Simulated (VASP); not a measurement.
# Ca2Se (Fd-3m) in VASP: single point with PBE

Aim: the single point of Ca2Se with PBE.

All numbers are computed with VASP 6.6.1; they aren't measurements. Logs are shortened: lines on timing, memory, paths and dates and some standing lists are left out, and cuts for length are marked.

## 1. The cell of the first run

It takes space group Fd-3m (No. 227, cubic). Conventional cell: a = 8.377 Å, b = 8.377 Å, c = 8.377 Å, α = 90.00°, β = 90.00°, γ = 90.00°. Within 3.9 Å of Ca (site symmetry -3m) lie 6 Ca at 2.96 Å and 6 Se at 3.47 Å. Se (site symmetry -43m) has 12 Ca at 3.47 Å and 4 Se at 3.63 Å within 4.6 Å.

The cell was generated, and may not be a known phase.

## 2. Single point, PBE

INCAR

```
ALGO = Normal
EDIFF = 1E-6
ENCUT = 500
GGA = PE
GGA_COMPAT = F
ISIF = 2
ISMEAR = 0
LASPH = T
LCHARG = F
LREAL = F
LWAVE = F
NBANDS = 35
NELM = 120
PREC = Accurate
SIGMA = 0.1
```

KPOINTS

```
k-points
0
Gamma
  4 4 4
```

POSCAR

```
Ca2Se
1.0
    0.0000000000      4.1882590500      4.1882590500
    4.1882590500      0.0000000000      4.1882590500
    4.1882590500      4.1882590500      0.0000000000
Ca Se
4 2
Direct
    0.1250000000      0.1250000000      0.1250000000
    0.6250000000      0.1250000000      0.1250000000
    0.1250000000      0.1250000000      0.6250000000
    0.1250000000      0.6250000000      0.1250000000
    0.5000000000      0.5000000000      0.5000000000
    0.7500000000      0.7500000000      0.7500000000
```

Potentials or basis: VASP PAW PBE potentials, release 64 (Ca_sv, Se).

On the command line:

```console
$ cat potpaw_PBE.64/Ca_sv/POTCAR potpaw_PBE.64/Se/POTCAR > POTCAR
$ mpirun -np 1 vasp_std > vasp.out
```

OUTCAR:

```text
EDIFF = 1E-6
   ENCUT = 500
   GGA = PE
   ISIF = 2
   ISMEAR = 0
   LASPH = T
   LREAL = F
   NELM = 120
   PREC = Accurate

 ion  position               nearest neighbor table
   1  0.125  0.125  0.125-   2 2.96   3 2.96   4 2.96   3 2.96   4 2.96   2 2.96
   2  0.625  0.125  0.125-   1 2.96   3 2.96   4 2.96   1 2.96   3 2.96   4 2.96
   3  0.125  0.125  0.625-   1 2.96   1 2.96   2 2.96   4 2.96   4 2.96   2 2.96
   4  0.125  0.625  0.125-   1 2.96   3 2.96   1 2.96   2 2.96   3 2.96   2 2.96
   5  0.500  0.500  0.500-
   6  0.750  0.750  0.750-

  LATTYP: Found a face centered cubic cell.
 ALAT       =     8.3765181000

  Lattice vectors:

 A1 = (   0.0000000000,   4.1882590500,   4.1882590500)
 A2 = (   4.1882590500,   0.0000000000,   4.1882590500)
 A3 = (   4.1882590500,   4.1882590500,   0.0000000000)

Analysis of symmetry for initial positions (statically):
=====================================================================
 Subroutine PRICEL returns:
 Original cell was already a primitive cell.

 Routine SETGRP: Setting up the symmetry group for a
 face centered cubic supercell.

 Subroutine GETGRP returns: Found 48 space group operations
 (whereof 24 operations were pure point group operations)
 out of a pool of 48 trial point group operations.

The static configuration has the point symmetry T_d .
 The point group associated with its full space group is O_h .

Analysis of symmetry for dynamics (positions and initial velocities):
=====================================================================
 Subroutine PRICEL returns:
 Original cell was already a primitive cell.

 Routine SETGRP: Setting up the symmetry group for a
 face centered cubic supercell.

 Subroutine GETGRP returns: Found 48 space group operations
 (whereof 24 operations were pure point group operations)
 out of a pool of 48 trial point group operations.

The dynamic configuration has the point symmetry T_d .
 The point group associated with its full space group is O_h .

 Subroutine INISYM returns: Found 48 space group operations
 (whereof 24 operations are pure point group operations),
 and found     1 'primitive' translations

----------------------------------------------------------------------------------------

                                     Primitive cell

  volume of cell :     146.9368
[... 80 lines left out ...]
   EDIFF  = 0.1E-05   stopping-criterion for ELM
   LREAL  =      F    real-space projection
   EDIFFG = 0.1E-04   stopping-criterion for IOM
   NSW    =      0    number of steps for IOM
   IBRION =     -1    ionic relax: 0-MD 1-quasi-New 2-CG
   NFREE  =      0    steps in history (QN), initial steepest desc. (CG)
   ISIF   =      2    stress and relaxation
   ISYM   =      2    0-nonsym 1-usesym 2-fastsym
   POTIM  = 0.5000    time-step for ionic-motion
   TEBEG  =    0.0;   TEEND  =   0.0 temperature during run
   PSTRESS=    0.0 pullay stress
   NELECT =      52.0000    total number of electrons
   NUPDOWN=      -1.0000    fix difference up-down
   EMIN   =  10.00;   EMAX   =-10.00  energy-range for DOS
   EFERMI =   0.00;   METHOD = LEGACY
   ISMEAR =     0;   SIGMA  =   0.10  broadening in eV -4-tet -1-fermi 0-gaus
   EFERMI_NEDOS =   21; number of points for ismear=-14 and -15
   IALGO  =     38    algorithm
   IMIX   =      4    mixing-type and parameters
     AMIX     =   0.40;   BMIX     =  1.00
     AMIX_MAG =   1.60;   BMIX_MAG =  1.00
  volume/ion in A,a.u.               =      24.49       165.26
  Fermi-wavevector in a.u.,A,eV,Ry     =   1.157975  2.188255 18.244126  1.340905
  Thomas-Fermi vector in A             =   2.294581
   LORBIT       =      0    0 simple, 1 ext, 2 COOP (PROOUT), +10 PAW based schemes
   GGA     = PE    functional components
   LHFCALC =     F    Hartree Fock is set to
   AEXX    =    0.0000 exact exchange contribution
   IVDW    =     0    specifies the selected vdW correction
   LEPSILON=     F    determine dielectric tensor
   LRPA    =     F    only Hartree local field effects (RPA)
 non-spin polarized calculation
 Gauss-broadening in eV      SIGMA  =   0.10
  energy-cutoff  :      500.00
  volume of cell :      146.94
 maximum number of plane-waves:      3750
 NGX is ok and might be reduce to    48

 number of electron      52.0000005 magnetization

 Free energy of the ion-electron system (eV)
  ---------------------------------------------------
  ext. energy  EPLUGINS =         0.00000000
  ---------------------------------------------------
  free energy    TOTEN  =       -15.00945152 eV

  energy without entropy =      -14.99333913  energy(sigma->0) =      -15.00139532

 E-fermi :   4.9972     XC(G=0):  -9.5153

 val. band max:        4.9136568474   @ k =   0.5000   0.2500   0.0000
 cond. band min:       5.0769069971   @ k =   0.0000   0.0000   0.0000
 fundamental gap:      0.1632501497
 Fermi energy:         4.9971663938

 k-point     1 :       0.0000    0.0000    0.0000
  band No.  band energies     occupation
      1     -36.8732      2.00000
      2     -36.6147      2.00000
      3     -36.6147      2.00000
      4     -36.6147      2.00000
      5     -18.7796      2.00000
      6     -18.1808      2.00000
[... 293 lines left out ...]
     34       7.0799      0.00000
     35       7.3806      0.00000

------------------------ aborting loop because EDIFF is reached ----------------------------------------

  FORCE on cell =-STRESS in cart. coord.  units (eV):
  Direction    XX          YY          ZZ          XY          YZ          ZX
  --------------------------------------------------------------------------------------
  -------------------------------------------------------------------------------------
  Total        6.4026459      6.4026459      6.4026459     -0.0000000     -0.0000000      0.0000000
  in kB       69.8135087     69.8135087     69.8135087     -0.0000000     -0.0000000      0.0000000
  external PRESSURE =      69.8135087 kB  Pullay stress =       0.0000000 kB

 VOLUME and BASIS-vectors are now :
 -----------------------------------------------------------------------------
  energy-cutoff  :      500.00
  volume of cell :      146.94
      direct lattice vectors                 reciprocal lattice vectors
     0.000000000  4.188259050  4.188259050    -0.119381345  0.119381345  0.119381345
     4.188259050  0.000000000  4.188259050     0.119381345 -0.119381345  0.119381345
     4.188259050  4.188259050  0.000000000     0.119381345  0.119381345 -0.119381345

 POSITION                                       TOTAL-FORCE (eV/Angst)
 -----------------------------------------------------------------------------------
      1.04706      1.04706      1.04706         0.000000      0.000000     -0.000000
      1.04706      3.14119      3.14119         0.000000      0.000000     -0.000000
      3.14119      3.14119      1.04706         0.000000      0.000000     -0.000000
      3.14119      1.04706      3.14119         0.000000      0.000000     -0.000000
      4.18826      4.18826      4.18826        -0.000000     -0.000000     -0.000000
      6.28239      6.28239      6.28239         0.000000      0.000000      0.000000
 -----------------------------------------------------------------------------------
    total drift:                                0.000000      0.000000      0.000000

  FREE ENERGIE OF THE ION-ELECTRON SYSTEM (eV)
  ---------------------------------------------------
  free  energy   TOTEN  =       -15.0094515153 eV

  energy  without entropy=      -14.9933391310  energy(sigma->0) =      -15.00139532
```

stdout:

```text
POSCAR found type information on POSCAR CaSe
 POSCAR found :  2 types and       6 ions
 scaLAPACK will be used
 LDA part: xc-table for (Slater+PW92), standard interpolation
 POSCAR, INCAR and KPOINTS ok, starting setup
 FFT: planning ... GRIDC
 FFT: planning ... GRID_SOFT
 FFT: planning ... GRID
 WAVECAR not read
 entering main loop
```

Wall time 56 s (1 thread of Intel Xeon (Emerald Rapids), shared host); peak memory 0.32 GiB.

Results:

* Free energy: -15.0095 eV
* Pressure: 7.0 GPa
* Band gap on the k mesh: zero (bands 26 and 27 overlap by 0.79 eV)

Caveat: the cell stands under pressure; semilocal functionals underestimate gaps, and a narrow one can read as zero.

The gap in the log of VASP goes by the Fermi energy; the results here count the filled bands.